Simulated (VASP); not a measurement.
A run of VASP 6.6.1:

File INCAR:

```
SYSTEM = ScBPt3
ALGO     = Fast           ! electronic algorithm
EDIFF    = 1E-6           ! SCF threshold, eV
ENCUT    = 520            ! plane-wave cutoff, eV
GGA      = PE             ! functional
ISIF     = 2              ! what is computed and relaxed
ISMEAR   = 0              ! smearing method
LASPH    = .True.         ! aspherical terms in the spheres
LCHARG   = .False.        ! write CHGCAR
LREAL    = .False.        ! projectors in reciprocal space
LWAVE    = .False.        ! write WAVECAR
NBANDS   = 30             ! bands
NELM     = 80             ! most SCF steps
PREC     = Accurate       ! precision mode
SIGMA    = 0.15           ! smearing width, eV
```

Contents of KPOINTS:

```
k-points
0
Gamma
  12 12 12
  0 0 0
```

POSCAR

```
ScBPt3
1.0
    4.3126635913      0.5185313995      0.5185313995
    0.5185313995      4.3126635913      0.5185313995
    0.5185313995      0.5185313995      4.3126635913
Sc B Pt
1 1 3
Direct
    0.0000000000      0.0000000000      0.0000000000
    0.5000000000      0.5000000000      0.5000000000
    0.0000000000      0.5000000000      0.5000000000
    0.5000000000      0.5000000000      0.0000000000
    0.5000000000      0.0000000000      0.5000000000
```

Potentials or basis: VASP PAW PBE potentials, release 64 (Sc_sv, B, Pt).

Run with:

```bash
$ cat potpaw_PBE.64/Sc_sv/POTCAR potpaw_PBE.64/B/POTCAR potpaw_PBE.64/Pt/POTCAR > POTCAR
$ mpirun -np 1 vasp_std > vasp.out
```

Hardware: 1 thread of Intel(R) Xeon(R) 6975P-C (Granite Rapids), on a shared host.

Question: How long does it take, and how much memory?

Answer: Wall time 3.4 min on 1 thread of Intel(R) Xeon(R) 6975P-C (Granite Rapids), on a shared host, peak memory 0.51 GiB. Counts: scf iterations 15, k points 189.
